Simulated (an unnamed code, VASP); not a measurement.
ZnGe2 in VASP and in the unnamed code

File INCAR:

```
SYSTEM = ZnGe2
ALGO     = Normal         ! electronic algorithm
EDIFF    = 1E-7           ! SCF threshold, eV
EDIFFG   = -0.04          ! ionic threshold
ENCUT    = 600            ! plane-wave cutoff, eV
GGA      = PE             ! functional
IBRION   = 2              ! ionic algorithm
ISIF     = 3              ! what is computed and relaxed
ISMEAR   = 0              ! smearing method
LASPH    = .True.         ! aspherical terms in the spheres
LCHARG   = .False.        ! write CHGCAR
LREAL    = .False.        ! projectors in reciprocal space
LWAVE    = .False.        ! write WAVECAR
NELM     = 100            ! most SCF steps
NSW      = 90             ! ionic steps
PREC     = Accurate       ! precision mode
SIGMA    = 0.1            ! smearing width, eV
```

File KPOINTS:

```
k-points
0
Gamma
  4 4 6
  0 0 0
```

POSCAR

```
ZnGe2
1.0
    5.4689907499      0.0000000000      0.0000000000
    0.0000000000      5.4689907499      0.0000000000
    0.0000000000      0.0000000000      3.5225824181
Zn Ge
2 4
Direct
    0.0000000000      0.0000000000      0.0000000000
    0.5000000000      0.5000000000      0.5000000000
    0.3060000000      0.3060000000      0.0000000000
    0.1940000000      0.8060000000      0.5000000000
    0.6940000000      0.6940000000      0.0000000000
    0.8060000000      0.1940000000      0.5000000000
```

Input for the unnamed code:

```yaml
crystal:
  lattice:
    - [5.4689907499, 0.0, 0.0]
    - [0.0, 5.4689907499, 0.0]
    - [0.0, 0.0, 3.5225824181]
  atoms:
    - { symbol: Zn, position: [0.0, 0.0, 0.0] }
    - { symbol: Zn, position: [0.5, 0.5, 0.5] }
    - { symbol: Ge, position: [0.306, 0.306, 0.0] }
    - { symbol: Ge, position: [0.194, 0.806, 0.5] }
    - { symbol: Ge, position: [0.694, 0.694, 0.0] }
    - { symbol: Ge, position: [0.806, 0.194, 0.5] }
basis:
  ecutwfc: 420
kpoints:
  mp_grid: { grid: [4, 4, 6] }
hamiltonian:
  xc: pbe
scf:
  occupations: { method: gaussian, width: 0.1 }
  lower_state_search: "off"
output:
  forces: true
  stress: true
  eigenvalues: true
relax:
  adjacent_minimum: "off"
  f_tol: 0.04
  max_steps: 70
  cell: { stress_tol: 0.4 }
```

Alike in both runs: task relaxation of cell and atoms; functional PBE; k mesh 4 × 4 × 6; occupations gaussian, width 0.1 eV; no spin polarisation.

```csv
,VASP,unnamed code
version,VASP 6.6.1,unnamed code
potentials or method,"VASP PAW PBE potentials, release 64 (Zn, Ge_d), cutoff 600 eV","scalar-relativistic, plane waves, PAW"
valence electrons in the cell,80,80
```

|  | VASP | unnamed code | unnamed code less VASP |
| --- | --- | --- | --- |
| gap on the k mesh at the Fermi level, each at its own relaxed structure (eV) | none | none | - |
| relaxed volume (Å³/atom) | 22.10 | 22.05 | -0.055 |
| relaxed cell length with the largest relative difference (Å) | 4.026 | 4.018 | -0.0074 |

A gap of «none» marks a metal or a gap that the smearing closes.

Noted on VASP's run: the volume moved by over 15 %.

Cost of the runs:

|  | VASP | unnamed code |
| --- | --- | --- |
| wall time | not given | 84 s |
| run on | 1 core | 1 thread |
| processor | Intel Xeon 6975P-C (Granite Rapids) | Arm Neoverse V1 |
| launch command | `mpirun -np 1 vasp_std > vasp.out` | `dft run input.yaml --threads 1 --pin off --max-ram 2560MiB --backend cpu --events-out ev --progress --plain --runs-dir out` |

Each run was timed once on a host shared with other jobs, which can slow it. The unnamed code's time covers its whole relaxation, of 8 steps. The unnamed code was a development build. These times show the scale of the cost.
